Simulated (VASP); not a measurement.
# InP in VASP: a series of runs

InP is run at these levels: PBE, HSE06, r2SCAN; tasks: single point.

Everything below comes from runs of VASP 6.6.1. Logs are shortened: lines on timing, memory, paths and dates and some standing lists are left out, and cuts for length are marked.

### Step 1. The cell of the first run

Symmetry: I-4m2, No. 119, tetragonal system. Conventional cell: a = 4.297 Å, b = 4.297 Å, c = 5.908 Å, α = 90.00°, β = 90.00°, γ = 90.00°. Within 3.4 Å of In (site symmetry -4m2) lie 4 P at 2.61 Å. P (site symmetry -4m2) has 4 In at 2.61 Å within 3.4 Å.

### Step 2. Single point, PBE (biaxial xy strain +2.9%)

INCAR reads:

```
SYSTEM = InP
ALGO = Normal
EDIFF = 1E-7
ENCUT = 520
GGA = PE
ISIF = 2
ISMEAR = -1
LASPH = .True.
LCHARG = .False.
LREAL = .False.
LWAVE = .False.
NBANDS = 16
NELM = 100
PREC = Accurate
SIGMA = 0.02
```

KPOINTS reads:

```
k-points
0
Gamma
  8 8 8
  0 0 0
```

POSCAR reads:

```
InP
1.0
    0.0000000000      3.0385613422      2.9537876370
    3.0385613422      0.0000000000      2.9537876370
    3.0385613422      3.0385613422      0.0000000000
In P
1 1
Direct
    0.0000000000      0.0000000000      0.0000000000
    0.2500000000      0.2500000000      0.2500000000
```

Potentials or basis: VASP PAW PBE potentials, release 64 (In_d, P).

The run is started by

```
cat potpaw_PBE.64/In_d/POTCAR potpaw_PBE.64/P/POTCAR > POTCAR
mpirun -np 1 vasp_std > vasp.out
```

OUTCAR:

```text
SYSTEM = InP
   EDIFF = 1E-7
   ENCUT = 520
   GGA = PE
   ISIF = 2
   ISMEAR = -1
   LASPH = .True.
   LREAL = .False.
   NELM = 100
   PREC = Accurate

 ion  position               nearest neighbor table
   1  0.000  0.000  0.000-   2 2.61   2 2.61   2 2.61   2 2.61
   2  0.250  0.250  0.250-   1 2.61   1 2.61   1 2.61   1 2.61

  LATTYP: Found a body centered tetragonal cell.
 ALAT       =     4.2971746602
 C/A-ratio  =     1.3747580075

  Lattice vectors:

 A1 = (   0.0000000000,  -3.0385613422,  -2.9537876370)
 A2 = (   0.0000000000,   3.0385613422,  -2.9537876370)
 A3 = (   3.0385613422,   0.0000000000,   2.9537876370)

Analysis of symmetry for initial positions (statically):
=====================================================================
 Subroutine PRICEL returns:
 Original cell was already a primitive cell.

 Routine SETGRP: Setting up the symmetry group for a
 body centered tetragonal supercell.

 Subroutine GETGRP returns: Found  8 space group operations
 (whereof  8 operations were pure point group operations)
 out of a pool of 16 trial point group operations.

The static configuration has the point symmetry D_2d.

Analysis of symmetry for dynamics (positions and initial velocities):
=====================================================================
 Subroutine PRICEL returns:
 Original cell was already a primitive cell.

 Routine SETGRP: Setting up the symmetry group for a
 body centered tetragonal supercell.

 Subroutine GETGRP returns: Found  8 space group operations
 (whereof  8 operations were pure point group operations)
 out of a pool of 16 trial point group operations.

The dynamic configuration has the point symmetry D_2d.

 Subroutine INISYM returns: Found  8 space group operations
 (whereof  8 operations are pure point group operations),
 and found     1 'primitive' translations

----------------------------------------------------------------------------------------

                                     Primitive cell

  volume of cell :      54.5438

  direct lattice vectors                    reciprocal lattice vectors
     0.000000000  3.038561342  2.953787637    -0.164551557  0.164551557  0.169274187
     3.038561342  0.000000000  2.953787637     0.164551557 -0.164551557  0.169274187
     3.038561342  3.038561342  0.000000000     0.164551557  0.164551557 -0.169274187

  length of vectors
     4.237654591  4.237654591  4.297174660     0.287764105  0.287764105  0.287764105

  position of ions in fractional coordinates (direct lattice)
     0.000000000  0.000000000  0.000000000
     0.250000000  0.250000000  0.250000000

  ion indices of the primitive-cell ions
   primitive index   ion index
                 1           1
                 2           2

----------------------------------------------------------------------------------------

 KPOINTS: k-points

Automatic generation of k-mesh.
 Grid dimensions read from file:
 generate k-points for:    8    8    8

 Generating k-lattice:

  Cartesian coordinates                     Fractional coordinates (reciprocal lattice)
    -0.020568945  0.020568945  0.021159273     0.125000000  0.000000000  0.000000000
     0.020568945 -0.020568945  0.021159273     0.000000000  0.125000000  0.000000000
     0.020568945  0.020568945 -0.021159273    -0.000000000 -0.000000000  0.125000000

  Length of vectors
     0.035970513  0.035970513  0.035970513

  Shift w.r.t. Gamma in fractional coordinates (k-lattice)
     0.000000000  0.000000000  0.000000000

 Subroutine IBZKPT returns following result:
 ===========================================

 Found     59 irreducible k-points:

 Following reciprocal coordinates:
            Coordinates               Weight
  0.000000  0.000000  0.000000      1.000000
  0.125000 -0.000000  0.000000      8.000000
  0.250000 -0.000000  0.000000      8.000000
  0.375000 -0.000000  0.000000      8.000000
  0.500000 -0.000000  0.000000      4.000000
  0.125000  0.125000  0.000000      2.000000
[... 16 lines left out ...]
  0.250000 -0.000000  0.125000     16.000000
  0.375000 -0.000000  0.125000     16.000000
 [... further k-points ...]
   k-points           NKPTS =     59   k-points in BZ     NKDIM =     59   number of bands    NBANDS=     16
   number of dos      NEDOS =    301   number of ions     NIONS =      2
   total plane-waves  NPLWV =  32768
   dimension x,y,z NGX =    32 NGY =   32 NGZ =   32
   dimension x,y,z NGXF=    64 NGYF=   64 NGZF=   64
   ions per type =               1   1
   NGX,Y,Z   is equivalent  to a cutoff of  12.55, 12.55, 12.38 a.u.
   NGXF,Y,Z  is equivalent  to a cutoff of  25.11, 25.11, 24.76 a.u.
 SYSTEM =  InP
   PREC   = accura    normal or accurate (medium, high low for compatibility)
   ISTART =      0    job   : 0-new  1-cont  2-samecut
   ICHARG =      2    charge: 1-file 2-atom 10-const
   ISPIN  =      1    spin polarized calculation?
   LNONCOLLINEAR =      F non collinear calculations
   LSORBIT =      F    spin-orbit coupling
   LASPH  =      T    aspherical Exc in radial PAW
   ENCUT  =  520.0 eV  38.22 Ry    6.18 a.u.   7.88  7.88  7.99*2*pi/ulx,y,z
   NELM   =    100;   NELMIN=  2; NELMDL= -5     # of ELM steps
   EDIFF  = 0.1E-06   stopping-criterion for ELM
   LREAL  =      F    real-space projection
   EDIFFG = 0.1E-05   stopping-criterion for IOM
   NSW    =      0    number of steps for IOM
   IBRION =     -1    ionic relax: 0-MD 1-quasi-New 2-CG
   NFREE  =      0    steps in history (QN), initial steepest desc. (CG)
   ISIF   =      2    stress and relaxation
   ISYM   =      2    0-nonsym 1-usesym 2-fastsym
   POTIM  = 0.5000    time-step for ionic-motion
   TEBEG  =    0.0;   TEEND  =   0.0 temperature during run
   PSTRESS=    0.0 pullay stress
   NELECT =      18.0000    total number of electrons
   NUPDOWN=      -1.0000    fix difference up-down
   EMIN   =  10.00;   EMAX   =-10.00  energy-range for DOS
   EFERMI =   0.00;   METHOD = LEGACY
   ISMEAR =    -1;   SIGMA  =   0.02  broadening in eV -4-tet -1-fermi 0-gaus
   EFERMI_NEDOS =   21; number of points for ismear=-14 and -15
   IALGO  =     38    algorithm
   IMIX   =      4    mixing-type and parameters
     AMIX     =   0.40;   BMIX     =  1.00
     AMIX_MAG =   1.60;   BMIX_MAG =  1.00
  volume/ion in A,a.u.               =      27.27       184.04
  Fermi-wavevector in a.u.,A,eV,Ry     =   1.131316  2.137877 17.413767  1.279876
  Thomas-Fermi vector in A             =   2.268015
   LORBIT       =      0    0 simple, 1 ext, 2 COOP (PROOUT), +10 PAW based schemes
   GGA     = PE    functional components
   LHFCALC =     F    Hartree Fock is set to
   AEXX    =    0.0000 exact exchange contribution
   IVDW    =     0    specifies the selected vdW correction
   LEPSILON=     F    determine dielectric tensor
   LRPA    =     F    only Hartree local field effects (RPA)
 non-spin polarized calculation
  energy-cutoff  :      520.00
  volume of cell :       54.54
 maximum number of plane-waves:      1484
   NGX = 15   NGY = 15   NGZ = 15

 number of electron      17.9999993 magnetization

 Free energy of the ion-electron system (eV)
  ---------------------------------------------------
  ext. energy  EPLUGINS =         0.00000000
  ---------------------------------------------------
  free energy    TOTEN  =        -8.39359908 eV

  energy without entropy =       -8.39359128  energy(sigma->0) =       -8.39359518

 E-fermi :   4.5246     XC(G=0):  -8.9317

 val. band max:        4.4296328050   @ k =   0.0000   0.0000   0.0000
 cond. band min:       4.6194090882   @ k =   0.0000   0.0000   0.0000
 fundamental gap:      0.1897762833
 Fermi energy:         4.5245782707

 k-point     1 :       0.0000    0.0000    0.0000
  band No.  band energies     occupation
      1      -9.7054      2.00000
      2      -9.7054      2.00000
      3      -9.6939      2.00000
      4      -9.5891      2.00000
      5      -9.5834      2.00000
      6      -6.6458      2.00000
[... 8 lines left out ...]
     15      13.4628      0.00000
     16      13.8592      0.00000

 k-point     2 :       0.1250   -0.0000    0.0000
  band No.  band energies     occupation
      1      -9.7156      2.00000
      2      -9.6996      2.00000
      3      -9.6913      2.00000
      4      -9.5893      2.00000
      5      -9.5829      2.00000
      6      -6.4894      2.00000
[... 8 lines left out ...]
     15      13.1491      0.00000
     16      13.3970      0.00000

 k-point     3 :       0.2500   -0.0000    0.0000
  band No.  band energies     occupation
      1      -9.7455      2.00000
      2      -9.6875      2.00000
      3      -9.6803      2.00000
      4      -9.5882      2.00000
      5      -9.5799      2.00000
      6      -6.0545      2.00000
[... 8 lines left out ...]
     15      12.8733      0.00000
     16      13.3784      0.00000

 k-point     4 :       0.3750   -0.0000    0.0000
  band No.  band energies     occupation
      1      -9.7749      2.00000
      2      -9.6783      2.00000
      3      -9.6716      2.00000
      4      -9.5842      2.00000
      5      -9.5738      2.00000
      6      -5.4848      2.00000
[... 8 lines left out ...]
     15      13.7122      0.00000
     16      13.7521      0.00000
[... 324 lines left out ...]
 k-point    22 :       0.1250    0.0000    0.1250
  band No.  band energies     occupation
      1      -9.7283      2.00000
      2      -9.6936      2.00000
      3      -9.6837      2.00000
      4      -9.5901      2.00000
      5      -9.5827      2.00000
      6      -6.4408      2.00000
[... 8 lines left out ...]
     15      13.6230      0.00000
     16      13.9195      0.00000

 k-point    23 :       0.2500   -0.0000    0.1250
  band No.  band energies     occupation
      1      -9.7524      2.00000
      2      -9.6820      2.00000
      3      -9.6736      2.00000
      4      -9.5922      2.00000
      5      -9.5796      2.00000
      6      -6.1004      2.00000
[... 8 lines left out ...]
     15      13.7163      0.00000
     16      14.5004      0.00000

 k-point    24 :       0.3750   -0.0000    0.1250
  band No.  band energies     occupation
      1      -9.7767      2.00000
      2      -9.6739      2.00000
      3      -9.6650      2.00000
      4      -9.5895      2.00000
      5      -9.5757      2.00000
      6      -5.5628      2.00000
[... 8 lines left out ...]
     15      14.0448      0.00000
     16      14.3377      0.00000

 [... further k-points ...]

------------------------ aborting loop because EDIFF is reached ----------------------------------------

  FORCE on cell =-STRESS in cart. coord.  units (eV):
  Direction    XX          YY          ZZ          XY          YZ          ZX
  --------------------------------------------------------------------------------------
  -------------------------------------------------------------------------------------
  Total       -0.7211396     -0.7211396     -0.3392051      0.0000000      0.0000000     -0.0000000
  in kB      -21.1828612    -21.1828612     -9.9638623      0.0000000      0.0000000     -0.0000000
  external PRESSURE =     -17.4431949 kB  Pullay stress =       0.0000000 kB

 VOLUME and BASIS-vectors are now :
 -----------------------------------------------------------------------------
  energy-cutoff  :      520.00
  volume of cell :       54.54
      direct lattice vectors                 reciprocal lattice vectors
     0.000000000  3.038561342  2.953787637    -0.164551557  0.164551557  0.169274187
     3.038561342  0.000000000  2.953787637     0.164551557 -0.164551557  0.169274187
     3.038561342  3.038561342  0.000000000     0.164551557  0.164551557 -0.169274187

 POSITION                                       TOTAL-FORCE (eV/Angst)
 -----------------------------------------------------------------------------------
      0.00000      0.00000      0.00000         0.000000      0.000000      0.000000
      1.51928      1.51928      1.47689        -0.000000     -0.000000      0.000000
 -----------------------------------------------------------------------------------
    total drift:                               -0.000000     -0.000000     -0.000000

  FREE ENERGIE OF THE ION-ELECTRON SYSTEM (eV)
  ---------------------------------------------------
  free  energy   TOTEN  =        -8.3935990753 eV

  energy  without entropy=       -8.3935912816  energy(sigma->0) =       -8.39359518
```

Run time: 36 s. Hardware: 1 thread of Intel Xeon Platinum 8259CL at 2.50GHz (Skylake/Cascade Lake), shared host; peak memory 0.2 GiB.

What came out:

- Free energy: -8.3936 eV
- Pressure: -1.7 GPa
- Band gap on the k mesh: 0.19 eV, direct

Levels at points of the mesh, in eV from the valence-band top:
```csv
k point,band 7,band 8,band 9,band 10,band 11,band 12
"(0.00, 0.00, 0.00)",-0.12,-0.12,0.00,0.19,3.97,4.02
"(0.50, 0.00, 0.00)",-5.41,-1.02,-0.86,1.22,4.63,4.81
"(0.50, 0.50, 0.00)",-5.39,-2.24,-2.24,1.72,2.01,8.81
"(0.50, 0.00, 0.50)",-5.55,-2.10,-2.08,1.86,2.25,8.56
```

Caveat: the cell differs from its parent crystal (biaxial xy strain +2.9%); spin-orbit coupling is left out, which moves the levels of the heavy elements.

### Step 3. Single point, HSE06 (biaxial xy strain +2.9%)

POSCAR is that of step 2.

INCAR.step1 reads:

```
SYSTEM = InP
ALGO = Normal
EDIFF = 1E-5
ENCUT = 520
GGA = PE
ISIF = 2
ISMEAR = 0
LASPH = .True.
LCHARG = .False.
LREAL = .False.
LWAVE = .True.
NBANDS = 16
NELM = 100
PREC = Accurate
SIGMA = 0.01
```

INCAR.step2 reads:

```
SYSTEM = InP
ALGO = Normal
EDIFF = 1E-7
ENCUT = 520
GGA = PE
HFSCREEN = 0.2079
ISIF = 2
ISMEAR = 0
ISTART = 1
LASPH = .True.
LCHARG = .False.
LHFCALC = .True.
LREAL = .False.
LWAVE = .False.
NBANDS = 16
NELM = 100
PREC = Accurate
PRECFOCK = Normal
SIGMA = 0.01
```

KPOINTS reads:

```
k-points
0
Gamma
  6 6 6
  0 0 0
```

Potentials or basis: VASP PAW PBE potentials, release 64 (In_d, P).

The run is started by

```
cat potpaw_PBE.64/In_d/POTCAR potpaw_PBE.64/P/POTCAR > POTCAR
cp INCAR.step1 INCAR
mpirun -np 1 vasp_std > vasp.out
cp INCAR.step2 INCAR
mpirun -np 1 vasp_std > vasp.out
```

It took 71 min on 1 thread of Intel Xeon Platinum 8259CL at 2.50GHz (Skylake/Cascade Lake), shared host; peak memory 0.31 GiB.

It converged, with:

```yaml
Free_energy: -9.9431 eV
Pressure: -3.7 GPa
Band_gap_on_the_k_mesh: 0.91 eV, direct
```

Stress tensor (GPa, compression positive):
```
-4.18  0.00  0.00
 0.00 -4.18  0.00
 0.00  0.00 -2.88
```

Levels at points of the mesh, in eV from the valence-band top:
```tsv
k point	band 6	band 7	band 8	band 9	band 10	band 11	band 12	band 13
(0.00, 0.00, 0.00)	-12.27	-0.13	-0.13	0.00	0.91	4.78	4.83	4.83
(0.50, 0.00, 0.00)	-10.67	-5.90	-1.12	-0.94	1.93	5.44	5.64	7.76
(0.50, 0.50, 0.00)	-9.99	-5.85	-2.45	-2.45	2.31	2.71	9.96	10.22
(0.50, 0.00, 0.50)	-10.08	-6.03	-2.30	-2.28	2.45	2.97	9.69	10.11
```

Caveat: the cell differs from its parent crystal (biaxial xy strain +2.9%); the PAW data sets were made with another functional, which shifts forces and pressure a little; spin-orbit coupling is left out, which moves the levels of the heavy elements.

### Step 4. Single point, r2SCAN (shear xy strain +0.4%)

POSCAR reads:

```
InP
1.0
    0.0056121965      2.9537876370      2.9537876370
    2.9537876370      0.0056121965      2.9537876370
    2.9593998336      2.9593998336      0.0000000001
In P
1 1
Direct
    0.0003410789      0.0003410789     -0.0003410789
    0.2496589211      0.2496589211      0.2503410789
```

INCAR.step1 reads:

```
SYSTEM = InP
ALGO = Normal
EDIFF = 1E-4
ENCUT = 520
GGA = PE
ISMEAR = 0
LASPH = .TRUE.
LCHARG = .FALSE.
LREAL = .FALSE.
LWAVE = .TRUE.
NBANDS = 16
NELM = 100
PREC = Accurate
SIGMA = 0.01
```

INCAR.step2 reads:

```
SYSTEM = InP
ALGO = Normal
EDIFF = 1E-7
ENCUT = 520
ISIF = 2
ISMEAR = 0
ISTART = 1
LASPH = .TRUE.
LCHARG = .FALSE.
LMIXTAU = .TRUE.
LREAL = .FALSE.
LWAVE = .FALSE.
METAGGA = R2SCAN
NBANDS = 16
NELM = 100
PREC = Accurate
SIGMA = 0.01
```

KPOINTS reads:

```
k-points
0
G
  8 8 8
  0 0 0
```

The run is started by

```
cat potpaw_PBE.64/In_d/POTCAR potpaw_PBE.64/P/POTCAR > POTCAR
cp INCAR.step1 INCAR
mpirun -np 1 vasp_std > vasp.out
cp INCAR.step2 INCAR
mpirun -np 1 vasp_std > vasp.out
```

Run time: 3.6 min. Hardware: 1 thread of Intel Xeon Platinum 8259CL at 2.50GHz (Skylake/Cascade Lake), shared host; peak memory 0.23 GiB.

Results (log left out):

```yaml
Free_energy: -32.2972 eV
Pressure: -0.1 GPa
Band_gap_on_the_k_mesh: 1.02 eV, direct
```

Forces in eV/Å, atoms in the order of the input:
```
In   0.000  0.000 -0.003
P    0.000  0.000  0.003
```

Stress tensor (GPa, compression positive):
```
-0.14 -0.17  0.00
-0.17 -0.14  0.00
 0.00  0.00 -0.14
```

Levels at points of the mesh, in eV from the valence-band top:
```csv
k point,band 6,band 7,band 8,band 9,band 10,band 11,band 12,band 13
"(0.00, 0.00, 0.00)",-11.85,-0.03,-0.01,0.00,1.02,4.41,4.43,4.45
"(0.50, 0.00, 0.00)",-10.12,-5.76,-1.00,-0.99,1.77,5.13,5.14,7.48
"(0.50, 0.50, 0.00)",-9.47,-5.78,-2.36,-2.32,2.03,2.54,9.71,10.13
"(0.00, 0.00, 0.50)",-10.13,-5.77,-0.99,-0.97,1.81,5.15,5.16,7.49
"(0.50, 0.00, 0.50)",-9.47,-5.78,-2.34,-2.34,2.03,2.53,9.71,10.13
```

Caveat: the cell differs from its parent crystal (shear xy strain +0.4%); the PAW data sets were made with another functional, which shifts forces and pressure a little; spin-orbit coupling is left out, which moves the levels of the heavy elements.

### Step 5. Summary

| level | cell | k mesh | smearing | grid for exact exchange (PRECFOCK) | screening parameter | gap on the mesh (eV) | pressure (GPa) |
| --- | --- | --- | --- | --- | --- | --- | --- |
| PBE | a = 4.238, b = 4.238, c = 4.297 Å, angles 59.5, 59.5, 60.9°, 2 atoms | 8 × 8 × 8 | fermi-dirac 0.02 eV | - | - | 0.19 | -1.7 |
| HSE06 | a = 4.238, b = 4.238, c = 4.297 Å, angles 59.5, 59.5, 60.9°, 2 atoms | 6 × 6 × 6 | gaussian 0.01 eV | Normal | 0.2079 1/Å | 0.91 | -3.7 |
| r2SCAN | a = 4.177, b = 4.177, c = 4.185 Å, angles 59.9, 59.9, 59.9°, 2 atoms | 8 × 8 × 8 | gaussian 0.01 eV | - | - | 1.02 | -0.1 |

Alike in all rows: task single point; potentials or basis VASP PAW PBE potentials, release 64 (In_d, P); no spin polarisation; cutoff (eV) 520.

Caveats: spin-orbit coupling is left out, which moves the levels of the heavy elements; the PAW data sets were made with another functional, which shifts forces and pressure a little (some runs).

Absolute energies hang on the potentials; compare differences alone.
